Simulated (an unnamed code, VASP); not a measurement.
# Two plane-wave programs on As

```
CELL_PARAMETERS angstrom
6.99060 0.00000 0.00000
-3.49530 6.05404 0.00000
0.00000 0.00000 3.74700
ATOMIC_POSITIONS crystal
As 0.32817 0.00000 0.50000
As 0.00000 0.32817 0.83333
As 0.67183 0.67183 0.16667
As 0.67183 0.00000 0.50000
As 0.00000 0.67183 0.83333
As 0.32817 0.32817 0.16667
```

Alike in both runs: functional PBE; k mesh 6 × 6 × 10; occupations gaussian, width 0.1 eV; no spin polarisation.

The unnamed code relaxed the structure, and its values are those at the end. VASP's run is a single point on that final structure, the one shown.

|  | VASP | unnamed code |
| --- | --- | --- |
| version | VASP 6.6.1 | unnamed code |
| potentials or method | VASP PAW PBE potentials, release 64 (As) | scalar-relativistic, plane waves, PAW |
| plane-wave cutoff (eV) | 520 | 420 |
| valence electrons in the cell | 30 | 90 |

|  | VASP | unnamed code | unnamed code less VASP |
| --- | --- | --- | --- |
| gap on the k mesh at the Fermi level (eV) | none | none | - |
| pressure (GPa) | 0.2 | 0.0 | -0.16 |
| rms of the force components (eV/Å) | 0.017 | 0.000 | -0.0171 |

A gap of «none» marks a metal or a gap that the smearing closes. With one functional, cell and mesh, what is left measures potentials, basis and numerics. VASP's potentials hold 30 valence electrons a cell and the unnamed code's 90, so a difference there can come from the potentials and not from the codes.

Run times:

|  | unnamed code | VASP |
| --- | --- | --- |
| wall time | 6.7 min | not given |
| run on | 1 thread | 1 core |
| processor | Intel Xeon at 2.5 GHz (Skylake/Cascade Lake) | AMD EPYC 7571 |
| launch command | `dft run input.yaml --threads 1 --pin off --max-ram 2560MiB --backend cpu --events-out ev --progress --plain --runs-dir out` | `mpirun -np 1 vasp_std > vasp.out` |

Each time is that of a single run on a host shared with other jobs, which can slow it. The unnamed code's time covers its whole relaxation, of 7 steps. The unnamed code was a development build. These times show the scale of the cost.
